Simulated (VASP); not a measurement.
# NbCl5 in VASP: further runs

NbCl5 is run at these levels: PBE; tasks: single point, relaxation of the atoms.

All numbers are computed with VASP 6.6.1; they aren't measurements. Logs are shortened: lines on timing, memory, paths and dates and some standing lists are left out, and cuts for length are marked.

### 1 The cell of the first run

The cell holds a molecule in a box, 6 atoms: a = 14.412 Å, b = 14.927 Å, c = 15.580 Å, α = 90.00°, β = 90.00°, γ = 90.00°.

### 2 Single point, PBE

The input, INCAR:

```
  PREC = Accurate
  ENCUT = 400
  EDIFF = 1E-6
  ISMEAR = 0
  SIGMA = 0.005
  LREAL = False
  LASPH = True
  NELM = 120
  ALGO = Normal
  ISIF = 2
  LWAVE = False
  LCHARG = True
  GGA = PE
  LELF = True
  LVHAR = True
  ISYM = 0
  NBANDS = 33
  GGA_COMPAT = False
  NELMDL = -8
```

The input, KPOINTS:

```
Automatic mesh
0
Gamma
  1 1 1
```

The input, POSCAR:

```
NbCl5
1.0
   14.4117640175      0.0000000000      0.0000000000
    0.0000000000     14.9267268516      0.0000000000
    0.0000000000      0.0000000000     15.5801162786
Nb Cl
1 5
Direct
    0.4609834468      0.4998082180      0.4994585534
    0.6193760828      0.4995830442      0.4990431711
    0.3821399517      0.6324627813      0.5000291764
    0.3816042436      0.3674431213      0.4992897747
    0.4613323463      0.4993471787      0.6491972668
    0.4604437524      0.5002136556      0.3497198009
```

Potentials or basis: VASP PAW PBE potentials, release 64 (Nb_sv, Cl).

The run is started by

```console
> cat potpaw_PBE.64/Nb_sv/POTCAR potpaw_PBE.64/Cl/POTCAR > POTCAR
> mpirun -np 1 vasp_gam > vasp.out
```

OUTCAR:

```text
PREC = Accurate
   ENCUT = 400
   EDIFF = 1E-6
   ISMEAR = 0
   LREAL = False
   LASPH = True
   NELM = 120
   ISIF = 2
   GGA = PE
   ISYM = 0
   NELMDL = -8

 ion  position               nearest neighbor table
   1  0.461  0.500  0.499-   2 2.28   3 2.28   4 2.28   5 2.33   6 2.33
   2  0.619  0.500  0.499-   1 2.28
   3  0.382  0.632  0.500-   1 2.28
   4  0.382  0.367  0.499-   1 2.28
   5  0.461  0.499  0.649-   1 2.33
   6  0.460  0.500  0.350-   1 2.33

IMPORTANT INFORMATION: All symmetrisations will be switched off!
NOSYMM: (Re-)initialisation of all symmetry stuff for point group C_1.

----------------------------------------------------------------------------------------

                                     Primitive cell

  volume of cell :    3351.6019

  direct lattice vectors                    reciprocal lattice vectors
    14.411764017  0.000000000  0.000000000     0.069387758  0.000000000  0.000000000
     0.000000000 14.926726852  0.000000000     0.000000000  0.066993924  0.000000000
     0.000000000  0.000000000 15.580116279     0.000000000  0.000000000  0.064184373

  length of vectors
    14.411764017 14.926726852 15.580116279     0.069387758  0.066993924  0.064184373

  position of ions in fractional coordinates (direct lattice)
     0.460983447  0.499808218  0.499458553
     0.619376083  0.499583044  0.499043171
     0.382139952  0.632462781  0.500029176
     0.381604244  0.367443121  0.499289775
     0.461332346  0.499347179  0.649197267
     0.460443752  0.500213656  0.349719801

  ion indices of the primitive-cell ions
   primitive index   ion index
                 1           1
                 2           2
                 3           3
                 4           4
                 5           5
                 6           6

----------------------------------------------------------------------------------------

 KPOINTS: Automatic mesh

Automatic generation of k-mesh.
 Grid dimensions read from file:
 generate k-points for:    1    1    1

 Generating k-lattice:

  Cartesian coordinates                     Fractional coordinates (reciprocal lattice)
     0.069387758  0.000000000  0.000000000     1.000000000  0.000000000  0.000000000
     0.000000000  0.066993924  0.000000000     0.000000000  1.000000000  0.000000000
     0.000000000  0.000000000  0.064184373     0.000000000  0.000000000  1.000000000

  Length of vectors
     0.069387758  0.066993924  0.064184373

  Shift w.r.t. Gamma in fractional coordinates (k-lattice)
     0.000000000  0.000000000  0.000000000

 Subroutine IBZKPT returns following result:
 ===========================================

 Found      1 irreducible k-points:

 Following reciprocal coordinates:
            Coordinates               Weight
  0.000000  0.000000  0.000000      1.000000
   k-points           NKPTS =      1   k-points in BZ     NKDIM =      1   number of bands    NBANDS=     33
   number of dos      NEDOS =    301   number of ions     NIONS =      6
   total plane-waves  NPLWV = ******
   dimension x,y,z NGX =    96 NGY =   98 NGZ =  108
   dimension x,y,z NGXF=   192 NGYF=  196 NGZF=  216
   ions per type =               1   5
   NGX,Y,Z   is equivalent  to a cutoff of  11.07, 10.91, 11.52 a.u.
   NGXF,Y,Z  is equivalent  to a cutoff of  22.15, 21.83, 23.05 a.u.
 SYSTEM =  unknown system
   PREC   = accura    normal or accurate (medium, high low for compatibility)
   ISTART =      0    job   : 0-new  1-cont  2-samecut
   ICHARG =      2    charge: 1-file 2-atom 10-const
   ISPIN  =      1    spin polarized calculation?
   LNONCOLLINEAR =      F non collinear calculations
   LSORBIT =      F    spin-orbit coupling
   LASPH  =      T    aspherical Exc in radial PAW
   ENCUT  =  400.0 eV  29.40 Ry    5.42 a.u.  23.50 24.34 25.41*2*pi/ulx,y,z
   NELM   =    120;   NELMIN=  2; NELMDL= -8     # of ELM steps
   EDIFF  = 0.1E-05   stopping-criterion for ELM
   LREAL  =      F    real-space projection
   EDIFFG = 0.1E-04   stopping-criterion for IOM
   NSW    =      0    number of steps for IOM
   IBRION =     -1    ionic relax: 0-MD 1-quasi-New 2-CG
   NFREE  =      0    steps in history (QN), initial steepest desc. (CG)
   ISIF   =      2    stress and relaxation
   ISYM   =      0    0-nonsym 1-usesym 2-fastsym
   POTIM  = 0.5000    time-step for ionic-motion
   TEBEG  =    0.0;   TEEND  =   0.0 temperature during run
   PSTRESS=    0.0 pullay stress
   NELECT =      48.0000    total number of electrons
   NUPDOWN=      -1.0000    fix difference up-down
   EMIN   =  10.00;   EMAX   =-10.00  energy-range for DOS
   EFERMI =   0.00;   METHOD = LEGACY
   ISMEAR =     0;   SIGMA  =   0.01  broadening in eV -4-tet -1-fermi 0-gaus
   EFERMI_NEDOS =   21; number of points for ismear=-14 and -15
   IALGO  =     38    algorithm
   IMIX   =      4    mixing-type and parameters
     AMIX     =   0.40;   BMIX     =  1.00
     AMIX_MAG =   1.60;   BMIX_MAG =  1.00
  volume/ion in A,a.u.               =     558.60      3769.62
  Fermi-wavevector in a.u.,A,eV,Ry     =   0.397562  0.751282  2.150472  0.158055
  Thomas-Fermi vector in A             =   1.344485
   LORBIT       =      0    0 simple, 1 ext, 2 COOP (PROOUT), +10 PAW based schemes
   GGA     = PE    functional components
   LHFCALC =     F    Hartree Fock is set to
   AEXX    =    0.0000 exact exchange contribution
   IVDW    =     0    specifies the selected vdW correction
   LEPSILON=     F    determine dielectric tensor
   LRPA    =     F    only Hartree local field effects (RPA)
 non-spin polarized calculation
 Gauss-broadening in eV      SIGMA  =   0.01
  energy-cutoff  :      400.00
  volume of cell :     3351.60
 maximum number of plane-waves:     30479
 NGX is ok and might be reduce to    96
   NGX = 47   NGY = 49   NGZ = 51

 number of electron      47.9999986 magnetization

 Free energy of the ion-electron system (eV)
  ---------------------------------------------------
  ext. energy  EPLUGINS =         0.00000000
  ---------------------------------------------------
  free energy    TOTEN  =       -26.99410313 eV

  energy without entropy =      -26.99410313  energy(sigma->0) =      -26.99410313

 E-fermi :  -7.3586     XC(G=0):  -0.7026

 val. band max:       -7.4526723406   @ k =   0.0000   0.0000   0.0000
 cond. band min:      -4.6130367785   @ k =   0.0000   0.0000   0.0000
 fundamental gap:      2.8396355621
 Fermi energy:        -7.3585727631

 k-point     1 :       0.0000    0.0000    0.0000
  band No.  band energies     occupation
      1     -62.3925      2.00000
      2     -38.4623      2.00000
      3     -38.4619      2.00000
      4     -38.3782      2.00000
      5     -20.9162      2.00000
      6     -20.6012      2.00000
[... 25 lines left out ...]
     32       0.4918      0.00000
     33       0.5094      0.00000

------------------------ aborting loop because EDIFF is reached ----------------------------------------

  FORCE on cell =-STRESS in cart. coord.  units (eV):
  Direction    XX          YY          ZZ          XY          YZ          ZX
  --------------------------------------------------------------------------------------
  -------------------------------------------------------------------------------------
  Total       -0.2973368     -0.3028536     -0.2904098     -0.0004582     -0.0026771      0.0011335
  in kB       -0.1421369     -0.1447741     -0.1388256     -0.0002190     -0.0012797      0.0005418
  external PRESSURE =      -0.1419122 kB  Pullay stress =       0.0000000 kB

 VOLUME and BASIS-vectors are now :
 -----------------------------------------------------------------------------
  energy-cutoff  :      400.00
  volume of cell :     3351.60
      direct lattice vectors                 reciprocal lattice vectors
    14.411764017  0.000000000  0.000000000     0.069387758  0.000000000  0.000000000
     0.000000000 14.926726852  0.000000000     0.000000000  0.066993924  0.000000000
     0.000000000  0.000000000 15.580116279     0.000000000  0.000000000  0.064184373

 POSITION                                       TOTAL-FORCE (eV/Angst)
 -----------------------------------------------------------------------------------
      6.64358      7.46050      7.78162         0.000168      0.000534     -0.000469
      8.92630      7.45714      7.77515        -0.040862     -0.000324      0.000626
      5.50731      9.44060      7.79051         0.019603     -0.036085     -0.000816
      5.49959      5.48472      7.77899         0.019946      0.035739      0.000791
      6.64861      7.45362     10.11457         0.000784     -0.000624     -0.026638
      6.63581      7.46655      5.44868         0.000361      0.000761      0.026506
 -----------------------------------------------------------------------------------
    total drift:                               -0.000170     -0.000296     -0.000044

  FREE ENERGIE OF THE ION-ELECTRON SYSTEM (eV)
  ---------------------------------------------------
  free  energy   TOTEN  =       -26.9941031347 eV

  energy  without entropy=      -26.9941031347  energy(sigma->0) =      -26.99410313
```

It took 2.8 min on 1 thread of AMD EPYC 9R45 (Zen 5), shared host; peak memory 1.4 GiB.

Results:

```yaml
Free_energy: -26.9941 eV
Largest_force: 0.041 eV/Å
Gap_between_the_frontier_levels: 2.84 eV
```

Forces in eV/Å, atoms in the order of the input:
```
Nb   0.000  0.001  0.000
Cl  -0.041  0.000  0.001
Cl   0.020 -0.036 -0.001
Cl   0.020  0.036  0.001
Cl   0.001 -0.001 -0.027
Cl   0.000  0.001  0.027
```

Levels at points of the mesh, in eV from the valence-band top:
```tsv
k point	band 22	band 23	band 24	band 25	band 26	band 27
(0.00, 0.00, 0.00)	-0.37	0.00	0.00	2.84	2.84	3.70
```

### 3 Relaxation of the atoms, PBE

The input, INCAR:

```
PREC     = Accurate       # precision mode
ENCUT    = 450            # plane-wave cutoff, eV
EDIFF    = 1E-7           # SCF threshold, eV
ISMEAR   = 0              # smearing method
SIGMA    = 0.005          # smearing width, eV
LREAL    = False          # projectors in reciprocal space
LASPH    = True           # aspherical terms in the spheres
NELM     = 120            # most SCF steps
ALGO     = Normal         # electronic algorithm
ISIF     = 2              # what is computed and relaxed
LWAVE    = False          # write WAVECAR
LCHARG   = False          # write CHGCAR
GGA      = PE             # functional
IBRION   = 2              # ionic algorithm
NSW      = 100            # ionic steps
EDIFFG   = -0.01          # ionic threshold
ISYM     = 0            
GGA_COMPAT= False        
NELMIN   = 4            
NELMDL   = -8
```

The input, KPOINTS:

```
regular mesh
0
Gamma
  1 1 1
```

The input, POSCAR:

```
NbCl5
1.0
   14.4117640175      0.0000000000      0.0000000000
    0.0000000000     14.9267268516      0.0000000000
    0.0000000000      0.0000000000     15.5801162786
Nb Cl
1 5
Direct
    0.4620348452      0.4993553798      0.4995788688
    0.6183673287      0.5003449900      0.4984406444
    0.3830163896      0.6315334196      0.5001226458
    0.3816326713      0.3684665804      0.4985955842
    0.4606840303      0.4995079264      0.6469859466
    0.4601445585      0.4996497030      0.3530140534
```

Potentials or basis: VASP PAW PBE potentials, release 64 (Nb_sv, Cl).

The run is started by

```console
> cat potpaw_PBE.64/Nb_sv/POTCAR potpaw_PBE.64/Cl/POTCAR > POTCAR
> mpirun -np 1 vasp_gam > vasp.out
```

Wall time 21 min (1 thread of AMD EPYC 9R45 (Zen 5), shared host); peak memory 1.6 GiB.

The run converged. Its results:

```
Free energy                     : -26.9966 eV
Energy gained by relaxing       : 6.4 meV/atom
Ionic steps                     : 13
Largest force after relaxing    : 0.006 eV/Å
Gap between the frontier levels : 2.84 eV
```

Forces on the atoms (eV/Å):
```
Nb  -0.001 -0.003  0.000
Cl  -0.004 -0.004 -0.002
Cl  -0.003  0.000 -0.001
Cl   0.003  0.003 -0.002
Cl   0.002  0.002  0.003
Cl   0.002  0.001  0.003
```

The path:
| step | energy change (eV) | largest force (eV/Å) | pressure (GPa) |
| --- | --- | --- | --- |
| 1 | 0.0000 | 0.7964 | 0.08 |
| 2 | -0.0344 | 0.3205 | 0.00 |
| 3 | -0.0344 | 0.2872 | 0.00 |
| 4 | -0.0373 | 0.1446 | -0.01 |
| 5 | -0.0376 | 0.0595 | -0.01 |
| 6 | -0.0381 | 0.0335 | -0.01 |
| 7 | -0.0382 | 0.0333 | -0.01 |
| 8 | -0.0384 | 0.0192 | -0.01 |
| 9 | -0.0384 | 0.0333 | -0.01 |
| 10 | -0.0384 | 0.0632 | -0.01 |
| 11 | -0.0384 | 0.0488 | -0.01 |
| 12 | -0.0385 | 0.0155 | -0.01 |
| 13 | -0.0385 | 0.0058 | -0.01 |

Final structure:
```
Nb Cl
1.0
    14.41176    0.00000    0.00000
     0.00000   14.92673    0.00000
     0.00000    0.00000   15.58012
Nb Cl
1 5
Direct
  0.46102 0.49981 0.49943
  0.61924 0.50006 0.49908
  0.38256 0.63245 0.50003
  0.38155 0.36760 0.49934
  0.46120 0.49903 0.64906
  0.46031 0.49992 0.34979
```

Levels at points of the mesh, in eV from the valence-band top:
| k point | band 20 | band 21 | band 22 | band 23 | band 24 | band 25 | band 26 | band 27 | band 28 |
| --- | --- | --- | --- | --- | --- | --- | --- | --- | --- |
| (0.00, 0.00, 0.00) | -0.41 | -0.41 | -0.38 | -0.01 | 0.00 | 2.84 | 2.84 | 3.70 | 3.71 |
